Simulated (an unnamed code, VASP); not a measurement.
**TePbS in VASP and in the unnamed code**

```
Pb S Te
1.0
     3.69798    0.00000    0.00000
    -1.84899    3.20254    0.00000
     0.00000    0.00000   32.57638
Pb S Te
1 1 1
Direct
  0.33333 0.66667 0.29034
  0.66667 0.33333 0.33830
  0.66667 0.33333 0.20018
```

Alike in both runs: task single point; functional PBE; k mesh 12 × 12 × 1; occupations fermi-dirac, width 0.02 eV; no spin polarisation.

```csv
,VASP,unnamed code
version,VASP 6.6.1,unnamed code
potentials or method,"VASP PAW PBE potentials, release 64 (Pb_d, S, Te)","plane waves, PAW"
plane-wave cutoff (eV),520,420
valence electrons in the cell,26,36
```

VASP gave:

- rms of the force components (eV/Å): 0.119

What did the unnamed code give for the same quantities?

rms of the force components (eV/Å): 0.121.

Atom by atom the forces differ by 0.002 eV/Å (rms over components). With one functional, cell and mesh, what is left measures potentials, basis and numerics. VASP's potentials hold 26 valence electrons a cell and the unnamed code's 36, so a difference there can come from the potentials and not from the codes.

Neither program's run includes spin-orbit coupling.

Time and hardware:

- unnamed code: 9.2 s of wall time on 4 threads of an Intel Xeon Platinum 8259CL (Skylake/Cascade Lake), started by `dft run input.yaml --threads 4 --pin off --max-ram 5529MiB --backend cpu --events-out ev --progress --plain --runs-dir out`.

Each time is that of a single run on a shared host, so it is rough. A run may also have computed things that aren't shown. The unnamed code was a development build. These times show the scale of the cost.
